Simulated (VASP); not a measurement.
Input of a VASP 6.6.1 run:

Contents of INCAR:

```
SYSTEM = Ni
PREC = Accurate ; ENCUT = 600
EDIFF = 1E-6 ; ISMEAR = 0
SIGMA = 0.1 ; LREAL = .False.
LASPH = .True. ; NELM = 200
ALGO = Normal ; ISIF = 2
LWAVE = .False. ; LCHARG = .False.
ISPIN = 2 ; MAGMOM = 2
LORBIT = 11 ; LMAXMIX = 4
GGA = PS ; NBANDS = 15
GGA_COMPAT = .False.
```

KPOINTS

```
regular mesh
0
Gamma
  13 13 13
  0 0 0
```

The input POSCAR:

```
Ni
1.0
    0.0000000000      1.7501145430      1.7501145430
    1.7501145430      0.0000000000      1.7501145430
    1.7501145430      1.7501145430      0.0000000000
Ni
1
Direct
    0.0000000000      0.0000000000      0.0000000000
```

Potentials or basis: VASP PAW PBE potentials, release 64 (Ni).

Run with:

```bash
$ cat potpaw_PBE.64/Ni/POTCAR > POTCAR
$ mpirun -np 1 vasp_std > vasp.out
```

(1) Estimate the net moment.

(2) Estimate the pressure.

(3) Predict the site moments.

## Answers

(1) 0.63 μB per cell.

(2) -7.0 GPa.

(3) Ni +0.63 μB.

Caveat: the cell stands under tension; the PAW data sets were made with another functional, which shifts forces and pressure a little.

The PBEsol single point behind this took 34 s on one MPI rank of Intel Xeon 8481C. The host was shared, so the time is rough.
